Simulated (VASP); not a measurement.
A run of VASP 6.6.1 is set up as follows.

The input INCAR:

```
PREC     = Accurate       # precision mode
ENCUT    = 520            # plane-wave cutoff, eV
EDIFF    = 1E-7           # SCF threshold, eV
ISMEAR   = 0              # smearing method
SIGMA    = 0.15           # smearing width, eV
LREAL    = F              # projectors in reciprocal space
LASPH    = T              # aspherical terms in the spheres
NELM     = 80             # most SCF steps
ALGO     = Fast           # electronic algorithm
ISIF     = 2              # what is computed and relaxed
LWAVE    = F              # write WAVECAR
LCHARG   = T              # write CHGCAR
GGA      = PS             # functional
LELF     = T              # ELF
LVHAR    = T            
NBANDS   = 12             # bands
```

Contents of KPOINTS:

```
Automatic mesh
0
Gamma
  26 26 26
```

File POSCAR:

```
Ga
1.0
   -1.3813508781      1.3813508781      2.3026942042
    1.3813508781     -1.3813508781      2.3026942042
    1.3813508781      1.3813508781     -2.3026942042
Ga
1
Direct
    0.0000000000      0.0000000000      0.0000000000
```

Potentials or basis: VASP PAW PBE potentials, release 64 (Ga_d).

Run with:

```sh
$ cat potpaw_PBE.64/Ga_d/POTCAR > POTCAR
$ mpirun -np 1 vasp_std > vasp.out
```

**Question.** Predict the pressure.

**Answer.** 0.5 GPa.

**Question.** Predict the band gap on the k mesh.

**Answer.** Zero (an odd number of electrons rules out a gap without spin polarisation).

Stress tensor (GPa, compression positive):
```
 0.96  0.00  0.00
 0.00  0.96  0.00
 0.00  0.00 -0.32
```

Caveat: the PAW data sets were made with another functional, which shifts forces and pressure a little.

Run time: the PBEsol single point behind this took 1.8 min of wall time on one MPI rank of Intel Xeon 6975P-C (Granite Rapids). The host was shared with other jobs, which can slow a run.
